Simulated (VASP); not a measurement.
# Si13N16 (a cell with a defect) in VASP: relaxation of the atoms with PBE+D3(BJ)

Aim: the relaxation of the atoms of Si13N16 (a cell with a defect) with PBE+D3(BJ).

Everything below comes from runs of VASP 6.6.1. Logs are shortened: lines on timing, memory, paths and dates and some standing lists are left out, and cuts for length are marked.

## Step 1: The cell of the first run

The cell holds a defect, 29 atoms: a = 7.601 Å, b = 7.601 Å, c = 5.812 Å, α = 90.00°, β = 90.00°, γ = 120.00°.

## Step 2: Relaxation of the atoms, PBE+D3(BJ)

Contents of INCAR:

```
  ALGO = Normal
  EDIFF = 1E-7
  EDIFFG = -0.03
  ENCUT = 520
  GGA = PE
  IBRION = 2
  ISIF = 2
  ISMEAR = 0
  IVDW = 12
  KPAR = 2
  LASPH = T
  LCHARG = F
  LREAL = Auto
  LWAVE = F
  NELM = 80
  NSW = 80
  PREC = Accurate
  SIGMA = 0.05
```

Contents of KPOINTS:

```
k-points
0
Gamma
  2 2 2
```

Contents of POSCAR:

```
Si13N16
1.0
    7.6015000000      0.0000000000      0.0000000000
   -3.8007500000      6.5830920000      0.0000000000
    0.0000000000      0.0000000000      5.8122000000
Si N
13 16
Direct
    0.7684820000      0.1745830000      0.1250000000
    0.5938990100      0.7684820100      0.3750000000
    0.8254170000      0.5938990100      0.1250000000
    0.2315180100      0.8254170100      0.3750000000
    0.4061010000      0.2315180000      0.1250000000
    0.1745830000      0.4061010100      0.3750000000
    0.7684820000      0.1745830000      0.6250000000
    0.5938990100      0.7684820100      0.8750000000
    0.8254170000      0.5938990100      0.6250000000
    0.2315180100      0.8254170100      0.8750000000
    0.4061010000      0.2315180000      0.6250000000
    0.1745830000      0.4061010100      0.8750000000
   -0.0011290400      0.0025356400     -0.2520001800
    0.0305100000      0.3303000100      0.1250000000
    0.7002100000      0.0305100000      0.3750000000
    0.6697000100      0.7002100100      0.1250000000
    0.9694900100      0.6697000100      0.3750000000
    0.2997900100      0.9694900200      0.1250000000
    0.3303000000      0.2997900000      0.3750000000
    0.6666666700      0.3333333400      0.1250000000
    0.3333333400      0.6666666800      0.3750000000
    0.0305100000      0.3303000100      0.6250000000
    0.7002100000      0.0305100000      0.8750000000
    0.6697000100      0.7002100100      0.6250000000
    0.9694900100      0.6697000100      0.8750000000
    0.2997900100      0.9694900200      0.6250000000
    0.3303000000      0.2997900000      0.8750000000
    0.6666666700      0.3333333400      0.6250000000
    0.3333333400      0.6666666800      0.8750000000
```

Potentials or basis: VASP PAW PBE potentials, release 64 (Si, N).

On the command line:

```sh
cat potpaw_PBE.64/Si/POTCAR potpaw_PBE.64/N/POTCAR > POTCAR
mpirun -np 2 vasp_std > vasp.out
```

OUTCAR:

```text
EDIFF = 1E-7
   EDIFFG = -0.03
   ENCUT = 520
   GGA = PE
   IBRION = 2
   ISIF = 2
   ISMEAR = 0
   IVDW = 12
   LASPH = T
   LREAL = Auto
   NELM = 80
   NSW = 80
   PREC = Accurate
 IVDW          = 12

 ion  position               nearest neighbor table
   1  0.768  0.175  0.125-  20 1.73  14 1.74  15 1.74  23 1.74   7 2.91   7 2.91   5 2.99   3 2.99
                             8 3.05   2 3.05  12 3.05   6 3.05
   2  0.594  0.768  0.375-  21 1.73  15 1.74  16 1.74  24 1.74   8 2.91   8 2.91   4 2.99   6 2.99
                             1 3.05   7 3.05   9 3.05   3 3.05
   3  0.825  0.594  0.125-  20 1.73  16 1.74  17 1.74  25 1.74   9 2.91   9 2.91   5 2.99   1 2.99
                             2 3.05   8 3.05  10 3.05   4 3.05
   4  0.232  0.825  0.375-  21 1.73  17 1.74  18 1.74  26 1.74  10 2.91  10 2.91   6 2.99   2 2.99
                            11 3.05   5 3.05   9 3.05   3 3.05
   5  0.406  0.232  0.125-  20 1.73  18 1.74  19 1.74  27 1.74  11 2.91  11 2.91   3 2.99   1 2.99
                             4 3.05  10 3.05  12 3.05   6 3.05
   6  0.175  0.406  0.375-  21 1.73  19 1.74  14 1.74  22 1.74  12 2.91  12 2.91   4 2.99   2 2.99
                             1 3.05   7 3.05   5 3.05  11 3.05
   7  0.768  0.175  0.625-  28 1.73  22 1.74  23 1.74  15 1.74  13 2.75   1 2.91   1 2.91  11 2.99
                             9 2.99   2 3.05   8 3.05   6 3.05  12 3.05
   8  0.594  0.768  0.875-  29 1.73  23 1.74  24 1.74  16 1.74  13 2.78   2 2.91   2 2.91  10 2.99
                            12 2.99   1 3.05   7 3.05   3 3.05   9 3.05
   9  0.825  0.594  0.625-  28 1.73  24 1.74  25 1.74  17 1.74  13 2.79   3 2.91   3 2.91  11 2.99
                             7 2.99   8 3.05   2 3.05  10 3.05   4 3.05
  10  0.232  0.825  0.875-  29 1.73  25 1.74  26 1.74  18 1.74  13 2.80   4 2.91   4 2.91  12 2.99
                             8 2.99  11 3.05   5 3.05   3 3.05   9 3.05
  11  0.406  0.232  0.625-  28 1.73  26 1.74  27 1.74  19 1.74  13 2.78   5 2.91   5 2.91   9 2.99
                             7 2.99   4 3.05  10 3.05   6 3.05  12 3.05
  12  0.175  0.406  0.875-  29 1.73  27 1.74  14 1.74  22 1.74  13 2.76   6 2.91   6 2.91  10 2.99
                             8 2.99   1 3.05   7 3.05   5 3.05  11 3.05
  13  0.999  0.003  0.748-   7 2.75  12 2.76   8 2.78  11 2.78   9 2.79  10 2.80
  14  0.031  0.330  0.125-   1 1.74   6 1.74  12 1.74
  15  0.700  0.031  0.375-   2 1.74   1 1.74   7 1.74
  16  0.670  0.700  0.125-   3 1.74   2 1.74   8 1.74
  17  0.969  0.670  0.375-   4 1.74   3 1.74   9 1.74
  18  0.300  0.969  0.125-   5 1.74   4 1.74  10 1.74
  19  0.330  0.300  0.375-   6 1.74   5 1.74  11 1.74
[... 8 lines left out ...]
  28  0.667  0.333  0.625-   9 1.73  11 1.73   7 1.73
  29  0.333  0.667  0.875-  10 1.73  12 1.73   8 1.73

  LATTYP: Found a hexagonal cell.
 ALAT       =     7.6015000000
 C/A-ratio  =     0.7646122476

  Lattice vectors:

 A1 = (   7.6015000000,   0.0000000000,   0.0000000000)
 A2 = (  -3.8007500000,   6.5830920000,   0.0000000000)
 A3 = (   0.0000000000,   0.0000000000,   5.8122000000)

Analysis of symmetry for initial positions (statically):
=====================================================================
 Subroutine PRICEL returns:
 Original cell was already a primitive cell.

 Routine SETGRP: Setting up the symmetry group for a
 hexagonal supercell.

 Subroutine GETGRP returns: Found  1 space group operations
 (whereof  1 operations were pure point group operations)
 out of a pool of 24 trial point group operations.

The static configuration has the point symmetry C_1 .

Analysis of symmetry for dynamics (positions and initial velocities):
=====================================================================
 Subroutine PRICEL returns:
 Original cell was already a primitive cell.

 Routine SETGRP: Setting up the symmetry group for a
 hexagonal supercell.

 Subroutine GETGRP returns: Found  1 space group operations
 (whereof  1 operations were pure point group operations)
 out of a pool of 24 trial point group operations.

The dynamic configuration has the point symmetry C_1 .

 Subroutine INISYM returns: Found  1 space group operations
 (whereof  1 operations are pure point group operations),
 and found     1 'primitive' translations

----------------------------------------------------------------------------------------

                                     Primitive cell

  volume of cell :     290.8505

  direct lattice vectors                    reciprocal lattice vectors
     7.601500000  0.000000000  0.000000000     0.131552983  0.075952151  0.000000000
    -3.800750000  6.583092000  0.000000000     0.000000000  0.151904303  0.000000000
     0.000000000  0.000000000  5.812200000     0.000000000  0.000000000  0.172051891

  length of vectors
     7.601500000  7.601499907  5.812200000     0.151904301  0.151904303  0.172051891

  position of ions in fractional coordinates (direct lattice)
     0.768482000  0.174583000  0.125000000
     0.593899010  0.768482010  0.375000000
     0.825417000  0.593899010  0.125000000
     0.231518010  0.825417010  0.375000000
     0.406101000  0.231518000  0.125000000
     0.174583000  0.406101010  0.375000000
[... 21 lines left out ...]
     0.666666670  0.333333340  0.625000000
     0.333333340  0.666666680  0.875000000

  ion indices of the primitive-cell ions
   primitive index   ion index
                 1           1
                 2           2
                 3           3
                 4           4
                 5           5
                 6           6
[... 21 lines left out ...]
                28          28
                29          29

----------------------------------------------------------------------------------------

 KPOINTS: k-points

Automatic generation of k-mesh.
 Grid dimensions read from file:
 generate k-points for:    2    2    2

 Generating k-lattice:

  Cartesian coordinates                     Fractional coordinates (reciprocal lattice)
     0.065776491  0.037976076  0.000000000     0.500000000 -0.000000000  0.000000000
     0.000000000  0.075952151  0.000000000     0.000000000  0.500000000  0.000000000
     0.000000000  0.000000000  0.086025945     0.000000000  0.000000000  0.500000000

  Length of vectors
     0.075952150  0.075952151  0.086025945

  Shift w.r.t. Gamma in fractional coordinates (k-lattice)
     0.000000000  0.000000000  0.000000000

 Subroutine IBZKPT returns following result:
 ===========================================

 Found      8 irreducible k-points:

 Following reciprocal coordinates:
            Coordinates               Weight
  0.000000  0.000000  0.000000      1.000000
  0.500000  0.000000  0.000000      1.000000
  0.000000  0.500000  0.000000      1.000000
  0.500000  0.500000  0.000000      1.000000
  0.000000  0.000000  0.500000      1.000000
  0.500000  0.000000  0.500000      1.000000
  0.000000  0.500000  0.500000      1.000000
  0.500000  0.500000  0.500000      1.000000
   k-points           NKPTS =      8   k-points in BZ     NKDIM =      8   number of bands    NBANDS=     81
   number of dos      NEDOS =    301   number of ions     NIONS =     29
   total plane-waves  NPLWV = 172800
   dimension x,y,z NGX =    60 NGY =   60 NGZ =   48
   dimension x,y,z NGXF=   120 NGYF=  120 NGZF=   96
   ions per type =              13  16
   NGX,Y,Z   is equivalent  to a cutoff of  13.12, 13.12, 13.73 a.u.
   NGXF,Y,Z  is equivalent  to a cutoff of  26.24, 26.24, 27.46 a.u.
 SYSTEM =  unknown system
   PREC   = accura    normal or accurate (medium, high low for compatibility)
   ISTART =      0    job   : 0-new  1-cont  2-samecut
   ICHARG =      2    charge: 1-file 2-atom 10-const
   ISPIN  =      1    spin polarized calculation?
   LNONCOLLINEAR =      F non collinear calculations
   LSORBIT =      F    spin-orbit coupling
   LASPH  =      T    aspherical Exc in radial PAW
   ENCUT  =  520.0 eV  38.22 Ry    6.18 a.u.  14.13 14.13 10.81*2*pi/ulx,y,z
   NELM   =     80;   NELMIN=  2; NELMDL= -5     # of ELM steps
   EDIFF  = 0.1E-06   stopping-criterion for ELM
   LREAL  =      T    real-space projection
   EDIFFG = -.3E-01   stopping-criterion for IOM
   NSW    =     80    number of steps for IOM
   IBRION =      2    ionic relax: 0-MD 1-quasi-New 2-CG
   NFREE  =      1    steps in history (QN), initial steepest desc. (CG)
   ISIF   =      2    stress and relaxation
   ISYM   =      2    0-nonsym 1-usesym 2-fastsym
   POTIM  = 0.5000    time-step for ionic-motion
   TEBEG  =    0.0;   TEEND  =   0.0 temperature during run
   PSTRESS=    0.0 pullay stress
   NELECT =     132.0000    total number of electrons
   NUPDOWN=      -1.0000    fix difference up-down
   EMIN   =  10.00;   EMAX   =-10.00  energy-range for DOS
   EFERMI =   0.00;   METHOD = LEGACY
   ISMEAR =     0;   SIGMA  =   0.05  broadening in eV -4-tet -1-fermi 0-gaus
   EFERMI_NEDOS =   21; number of points for ismear=-14 and -15
   IALGO  =     38    algorithm
   IMIX   =      4    mixing-type and parameters
     AMIX     =   0.40;   BMIX     =  1.00
     AMIX_MAG =   1.60;   BMIX_MAG =  1.00
  volume/ion in A,a.u.               =      10.03        67.68
  Fermi-wavevector in a.u.,A,eV,Ry     =   1.258084  2.377434 21.534957  1.582775
  Thomas-Fermi vector in A             =   2.391711
   LORBIT       =      0    0 simple, 1 ext, 2 COOP (PROOUT), +10 PAW based schemes
   GGA     = PE    functional components
   LHFCALC =     F    Hartree Fock is set to
   AEXX    =    0.0000 exact exchange contribution
   IVDW    =    12    specifies the selected vdW correction
   LEPSILON=     F    determine dielectric tensor
   LRPA    =     F    only Hartree local field effects (RPA)
 conjugate gradient relaxation of ions
 non-spin polarized calculation
 Gauss-broadening in eV      SIGMA  =   0.05
  energy-cutoff  :      520.00
  volume of cell :      290.85
 maximum number of plane-waves:      7875
 NGX is ok and might be reduce to    60
   NGX = 29   NGY = 29   NGZ = 21

--------------------------------------- Ionic step        1  -------------------------------------------

 number of electron     131.9999983 magnetization

 Free energy of the ion-electron system (eV)
  ---------------------------------------------------
  ext. energy  EPLUGINS =         0.00000000
  ---------------------------------------------------
  free energy    TOTEN  =      -227.31543930 eV

  energy without entropy =     -227.31543930  energy(sigma->0) =     -227.31543930

------------------------ aborting loop because EDIFF is reached ----------------------------------------

 Edisp (eV)   -8.01582

 E8    (eV) :    -2.8756
[... 186 lines left out ...]
  FREE ENERGIE OF THE ION-ELECTRON SYSTEM (eV)
  ---------------------------------------------------
  free  energy   TOTEN  =      -235.5116078966 eV

  energy  without entropy=     -235.5116078965  energy(sigma->0) =     -235.51160790

[... ionic steps 4 to 11 ...]

--------------------------------------- Ionic step       12  -------------------------------------------

 number of electron     132.0000009 magnetization

------------------------ aborting loop because EDIFF is reached ----------------------------------------
[... 129 lines left out ...]
--------------------------------------- Ionic step       14  -------------------------------------------

 number of electron     132.0000009 magnetization

 Free energy of the ion-electron system (eV)
  ---------------------------------------------------
  ext. energy  EPLUGINS =         0.00000000
  ---------------------------------------------------
  free energy    TOTEN  =      -227.64549724 eV

  energy without entropy =     -227.64549724  energy(sigma->0) =     -227.64549724

 E-fermi :  10.7908     XC(G=0): -11.2085

 val. band max:       10.5610960679   @ k =   0.0000   0.0000   0.0000
 cond. band min:      11.0242796724   @ k =   0.0000   0.5000   0.0000
 fundamental gap:      0.4631836045
 Fermi energy:        10.7907727154

 k-point     1 :       0.0000    0.0000    0.0000
  band No.  band energies     occupation
      1     -10.9614      2.00000
      2      -9.4369      2.00000
      3      -9.4363      2.00000
      4      -8.7995      2.00000
      5      -8.7443      2.00000
      6      -8.7442      2.00000
[... 637 lines left out ...]
     77      14.1051      0.00000
     78      14.3799      0.00000
 [bands above 78 left out]

------------------------ aborting loop because EDIFF is reached ----------------------------------------

 Edisp (eV)   -8.02391

 E8    (eV) :    -2.8792
[... 52 lines left out ...]
  FREE ENERGIE OF THE ION-ELECTRON SYSTEM (eV)
  ---------------------------------------------------
  free  energy   TOTEN  =      -235.6694068415 eV

  energy  without entropy=     -235.6694068415  energy(sigma->0) =     -235.66940684

 reached required accuracy - stopping structural energy minimisation
```

It took 23 min on 2 MPI ranks of AMD EPYC 9R14 (Zen 4), shared host; peak memory 0.49 GiB.

What came out:

| Item | Value |
| --- | --- |
| Free energy | -235.6694 eV |
| Energy gained by relaxing | 11.7 meV/atom |
| Ionic steps | 14 |
| Pressure after relaxing | 4.8 GPa |
| Largest force after relaxing | 0.023 eV/Å |
| Band gap on the k mesh | 0.46 eV |
| Dispersion energy per atom | -0.277 eV |

Forces in eV/Å, atoms in the order of the input:
```
Si   0.011 -0.009  0.005
Si  -0.001 -0.006  0.000
Si   0.003  0.013  0.001
Si   0.005  0.003  0.001
Si  -0.017 -0.002  0.005
Si  -0.004  0.002 -0.004
Si  -0.005 -0.004  0.012
Si  -0.014 -0.013 -0.009
Si   0.008 -0.001  0.005
Si   0.021 -0.002 -0.003
Si  -0.005  0.012  0.006
Si  -0.006  0.019 -0.011
Si   0.002 -0.002  0.001
N   -0.011  0.006 -0.014
N   -0.009  0.015  0.012
N   -0.006 -0.015 -0.010
N   -0.006 -0.022  0.005
N    0.018  0.003 -0.007
N    0.018  0.003  0.009
N    0.002  0.000 -0.008
N    0.000  0.001  0.007
N   -0.017 -0.007 -0.007
N   -0.003 -0.005  0.006
N    0.011 -0.013 -0.005
N    0.005  0.003  0.003
N   -0.001  0.018 -0.004
N   -0.006  0.000  0.005
N    0.003  0.001  0.006
N    0.001  0.002 -0.007
```

The path:
| step | energy change (eV) | largest force (eV/Å) | pressure (GPa) |
| --- | --- | --- | --- |
| 1 | 0.0000 | 0.9956 | 5.79 |
| 2 | -0.1246 | 1.1680 | 5.57 |
| 3 | -0.1803 | 0.5605 | 5.57 |
| 4 | -0.2996 | 0.2367 | 5.19 |
| 5 | -0.3032 | 0.3059 | 5.13 |
| 6 | -0.3062 | 0.3991 | 4.96 |
| 7 | -0.3185 | 0.1374 | 5.03 |
| 8 | -0.3260 | 0.1009 | 4.97 |
| 9 | -0.3307 | 0.1415 | 4.88 |
| 10 | -0.3349 | 0.0831 | 4.84 |
| 11 | -0.3361 | 0.0975 | 4.80 |
| 12 | -0.3375 | 0.0416 | 4.78 |
| 13 | -0.3379 | 0.0444 | 4.77 |
| 14 | -0.3381 | 0.0233 | 4.76 |

Final structure:
```cif
data_structure
_symmetry_space_group_name_H-M 'P 1'
_symmetry_Int_Tables_number 1
_cell_length_a 7.6015
_cell_length_b 7.6015
_cell_length_c 5.8122
_cell_angle_alpha 90.000
_cell_angle_beta 90.000
_cell_angle_gamma 120.000
_cell_volume 290.85
loop_
_atom_site_label
_atom_site_type_symbol
_atom_site_fract_x
_atom_site_fract_y
_atom_site_fract_z
_atom_site_occupancy
Si1 Si 0.76607 0.17308 0.12235 1
Si2 Si 0.59312 0.76619 0.37736 1
Si3 Si 0.82700 0.59314 0.12263 1
Si4 Si 0.23387 0.82709 0.37729 1
Si5 Si 0.40694 0.23399 0.12244 1
Si6 Si 0.17302 0.40696 0.37756 1
Si7 Si 0.76392 0.17241 0.61826 1
Si8 Si 0.59148 0.76398 0.88138 1
Si9 Si 0.82748 0.59157 0.61872 1
Si10 Si 0.23573 0.82756 0.88116 1
Si11 Si 0.40834 0.23592 0.61853 1
Si12 Si 0.17235 0.40824 0.88162 1
Si13 Si 0.99962 0.00082 0.74947 1
N1 N 0.02770 0.33325 0.12990 1
N2 N 0.69422 0.02771 0.37001 1
N3 N 0.66702 0.69484 0.12962 1
N4 N 0.97225 0.66703 0.37050 1
N5 N 0.30503 0.97229 0.12941 1
N6 N 0.33325 0.30560 0.37027 1
N7 N 0.66665 0.33338 0.11960 1
N8 N 0.33331 0.66673 0.38033 1
N9 N 0.02875 0.33857 0.63046 1
N10 N 0.69028 0.02877 0.86941 1
N11 N 0.66162 0.69047 0.63030 1
N12 N 0.97116 0.66140 0.86974 1
N13 N 0.30988 0.97127 0.63015 1
N14 N 0.33898 0.31027 0.86960 1
N15 N 0.66662 0.33335 0.61592 1
N16 N 0.33320 0.66666 0.88402 1
```

Levels at points of the mesh, in eV from the valence-band top:
```csv
k point,band 62,band 63,band 64,band 65,band 66,band 67,band 68,band 69,band 70,band 71
"(0.00, 0.00, 0.00)",-3.68,-3.64,-3.49,-3.36,0.00,0.48,0.48,1.21,1.21,1.38
"(0.50, 0.00, 0.00)",-4.05,-3.53,-3.44,-2.97,-0.31,0.46,0.81,1.21,1.42,1.53
"(0.00, 0.50, 0.00)",-4.05,-3.53,-3.44,-2.97,-0.31,0.46,0.81,1.21,1.42,1.53
"(0.50, 0.50, 0.00)",-4.05,-3.53,-3.44,-2.97,-0.31,0.46,0.81,1.21,1.42,1.53
"(0.00, 0.00, 0.50)",-4.54,-3.69,-3.50,-3.17,-0.09,1.15,1.15,2.45,2.45,2.73
"(0.50, 0.00, 0.50)",-4.19,-4.04,-3.82,-2.92,-0.09,0.95,1.10,2.08,2.22,2.29
"(0.00, 0.50, 0.50)",-4.19,-4.04,-3.82,-2.92,-0.09,0.95,1.10,2.08,2.22,2.29
"(0.50, 0.50, 0.50)",-4.19,-4.04,-3.82,-2.92,-0.09,0.95,1.10,2.08,2.22,2.29
```

Caveat: the k points lie up to 0.54 Å⁻¹ apart.
